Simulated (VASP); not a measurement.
Runs of VASP 6.6.1 on ScAsS. The structure is that of space group P-6m2 (No. 187), or close to it. The cells are those of the table. The cell was generated, and may not be a known phase.

```csv
task,spin,cell,k mesh,gap on the mesh (eV),pressure (GPa),relaxed volume (Å³/atom)
relaxation of cell and atoms,off,"relaxed from a = 4.487, b = 4.487, c = 3.239 Å, angles 90.0, 90.0, 120.0°, 3 atoms",6 × 6 × 6,none,0.2,18.83
single point,collinear,"a = 4.471, b = 4.471, c = 3.270 Å, angles 90.0, 90.0, 120.0°, 3 atoms",6 × 6 × 6,none,(a),-
relaxation of cell and atoms,off,"relaxed from a = 4.303, b = 4.303, c = 4.308 Å, angles 90.0, 90.0, 120.0°, 3 atoms",6 × 6 × 4,none,-0.1,18.84
single point,off,"a = 4.303, b = 4.303, c = 4.308 Å, angles 90.0, 90.0, 120.0°, 3 atoms",6 × 6 × 4,none,-4.9,-
```

Alike in all rows: level PBE; potentials or basis VASP PAW PBE potentials, release 64 (Sc_sv, As, S); smearing gaussian 0.1 eV.

Problem. Estimate the missing entries.

Solution. (a) 0.0.

Caveats: some runs use coarse meshes; the volume moved by over 15 % at a fixed basis, so the end points are rough (at least some runs).

A k mesh can miss the band edges, and the runs leave out spin-orbit coupling on As.

A gap of «none» marks levels without a gap at the run's occupations.

Wall time of the runs with 3 atoms in the input: PBE single point (2 runs), 23 to 66 s each; PBE cell relaxation (2 runs), 15 s to 2.3 min each. They ran on one MPI rank of Intel Xeon 8481C. Launch command: `mpirun -np 1 vasp_std > vasp.out`. Each time covers all that its run computed. The hosts were shared, so the times are rough.
